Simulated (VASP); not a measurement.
A run of VASP 6.6.1 is set up as follows.

File INCAR:

```
SYSTEM = Ge5H2
PREC     = Accurate       ! precision mode
ENCUT    = 520            ! plane-wave cutoff, eV
EDIFF    = 1E-6           ! SCF threshold, eV
ISMEAR   = 0              ! smearing method
SIGMA    = 0.05           ! smearing width, eV
LREAL    = Auto         
LASPH    = .TRUE.         ! aspherical terms in the spheres
NELM     = 80             ! most SCF steps
ALGO     = Normal         ! electronic algorithm
ISIF     = 2              ! what is computed and relaxed
LWAVE    = .FALSE.        ! write WAVECAR
LCHARG   = .FALSE.        ! write CHGCAR
LDIPOL   = .TRUE.       
IDIPOL   = 3            
DIPOL    = 0.5 0.5 0.342
GGA      = CA             ! functional
NBANDS   = 164            ! bands
KPAR     = 2            
NCORE    = 2
```

File KPOINTS:

```
regular mesh
0
G
  3 3 1
  0 0 0
```

File POSCAR:

```
Ge5H2
1.0
    7.9504584305      0.0000000000      0.0000000000
    0.0000000000      7.9504584305      0.0000000000
    0.0000000000      0.0000000000     19.3782629924
Ge H
20 8
Direct
    0.5000000000      0.5000000000      0.2531929680
    0.5000000000      0.0000000000      0.2531929680
    0.0000000000      0.5000000000      0.2531929680
    0.0000000000      0.0000000000      0.2531929680
    0.7500000000      0.5000000000      0.3257204060
    0.7500000000      0.0000000000      0.3257204060
    0.2500000000      0.5000000000      0.3257204060
    0.2500000000      0.0000000000      0.3257204060
    0.7439283473      0.7489393855      0.4012967882
    0.7439283473      0.2510606145      0.4012967882
    0.2610324014      0.7481622420      0.3953964417
    0.2610324014      0.2518377580      0.3953964417
    0.0041599893      0.7452271011      0.4730001398
    0.0041599893      0.2547728989      0.4730001398
    0.4932675370      0.7495651429      0.4773318023
    0.4932675370      0.2504348571      0.4773318023
    0.1492681732      0.0000000000      0.5062609423
    0.1522390331      0.5000000000      0.5179750986
    0.4365972204      0.0000000000      0.5519471727
    0.4501054666      0.5000000000      0.5546389602
    0.5090621173      0.6542935074      0.2055986752
    0.5090621173      0.3457064926      0.2055986752
    0.5090621173      0.1542935074      0.2055986752
    0.5090621173     -0.1542935074      0.2055986752
   -0.0090621173      0.3457064926      0.2055986752
   -0.0090621173      0.6542935074      0.2055986752
   -0.0090621173     -0.1542935074      0.2055986752
   -0.0090621173      0.1542935074      0.2055986752
```

Potentials or basis: VASP PAW LDA potentials, release 64 (Ge_d, H).

Command:

```sh
$ cat potpaw_LDA.64/Ge_d/POTCAR potpaw_LDA.64/H/POTCAR > POTCAR
$ mpirun -np 4 vasp_std > vasp.out
```

Predict the largest force.

0.828 eV/Å.

Estimate the band gap on the k mesh.

0.42 eV.

Forces in eV/Å, atoms in the order of the input:
```
Ge   0.025  0.000  0.225
Ge   0.022  0.000  0.236
Ge  -0.062  0.000  0.239
Ge  -0.088  0.000  0.245
Ge   0.034  0.000  0.243
Ge   0.107  0.000  0.361
Ge  -0.066  0.000 -0.826
Ge  -0.060  0.000 -0.578
Ge   0.009 -0.008  0.011
Ge   0.009  0.008  0.011
Ge  -0.003  0.010 -0.007
Ge  -0.003 -0.010 -0.007
Ge  -0.009  0.025 -0.007
Ge  -0.009 -0.025 -0.007
Ge   0.016 -0.009 -0.011
Ge   0.016  0.009 -0.011
Ge  -0.024  0.000  0.193
Ge   0.025  0.000 -0.351
Ge   0.017  0.000 -0.011
Ge   0.005  0.000  0.034
H   -0.026 -0.013 -0.009
H   -0.026  0.013 -0.009
H   -0.026 -0.003  0.002
H   -0.026  0.003  0.002
H    0.032  0.015  0.003
H    0.032 -0.015  0.003
H    0.041  0.007  0.012
H    0.041 -0.007  0.012
```

The LDA single point behind this (28 atoms in its input) took 19 min of wall time on 4 MPI ranks of virtual AMD Turin. The host was shared with other jobs, which can slow a run.
